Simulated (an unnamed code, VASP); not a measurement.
## One calculation of Ru, two programs

```xyz
2
Lattice="2.7200 0.0000 0.0000 -1.3600 2.3556 0.0000 0.0000 0.0000 4.2968" Properties=species:S:1:pos:R:3 pbc="T T T"
Ru    0.0000    1.5704    1.0742
Ru    1.3600    0.7852    3.2226
```

Alike in both runs: functional PBE; k mesh 18 × 18 × 10; occupations gaussian, width 0.1 eV; no spin polarisation.

The unnamed code relaxed the structure, and its values are those at the end. VASP's run is a single point on that final structure, the one shown.

```csv
,VASP,unnamed code
version,VASP 6.6.1,unnamed code
potentials or method,"VASP PAW PBE potentials, release 64 (Ru_pv)","scalar-relativistic, plane waves, PAW"
plane-wave cutoff (eV),520,420
valence electrons in the cell,28,32
```

```csv
,VASP,unnamed code,unnamed code less VASP
gap on the k mesh at the Fermi level (eV),none,none,-
pressure (GPa),-0.1,0.0,+0.10
```

A gap of «none» marks a metal or a gap that the smearing closes. VASP's potentials hold 28 valence electrons a cell and the unnamed code's 32, so a difference there can come from the potentials and not from the codes.

Time and hardware:

- unnamed code: 22 s of wall time on 2 threads of an Arm Neoverse V1, started by `dft run input.yaml --threads 2 --pin off --max-ram 5120MiB --backend cpu --events-out ev --progress --plain --runs-dir out`.

Each time is that of a single run on a shared host, so it is rough. The unnamed code's time covers its whole relaxation, of 7 steps. The unnamed code was a development build. These times show the scale of the cost.
